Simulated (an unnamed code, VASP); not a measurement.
## One calculation of AlN, two programs

```
CELL_PARAMETERS angstrom
3.12108 0.00000 0.00000
-1.56054 2.70294 0.00000
0.00000 0.00000 17.50000
ATOMIC_POSITIONS crystal
Al 0.33333 0.66667 0.25714
Al 0.44444 0.55556 0.47257
N 0.66667 0.33333 0.25714
N 0.11111 0.88889 0.47257
```

Alike in both runs: task single point; functional PBE; dispersion D3(BJ); k mesh 9 × 9 × 1; occupations gaussian, width 0.05 eV; no spin polarisation.

|  | VASP | unnamed code |
| --- | --- | --- |
| version | VASP 6.6.1 | unnamed code |
| potentials or method | VASP PAW PBE potentials, release 64 (Al, N), cutoff 520 eV | scalar-relativistic, plane waves, PAW |
| valence electrons in the cell | 16 | 16 |

|  | VASP | unnamed code | unnamed code less VASP |
| --- | --- | --- | --- |
| gap on the k mesh at the Fermi level (eV) | 2.48 | 2.48 | -0.002 |
| least direct gap on the mesh (eV) | 3.23 | 3.22 | -0.004 |
| rms of the force components (eV/Å) | 0.049 | 0.048 | -0.0002 |

Cost of the runs:

- unnamed code: 6.5 s of wall time on 1 thread of an Intel Xeon Platinum 8259CL (Skylake/Cascade Lake), started by `dft run input.yaml --threads 1 --pin off --max-ram 3072MiB --backend cpu --events-out ev --progress --plain --runs-dir out`.

Each time is that of a single run on a host shared with other jobs, which can slow it. A time includes anything else that the run computed. The unnamed code was a development build. These times show the scale of the cost.
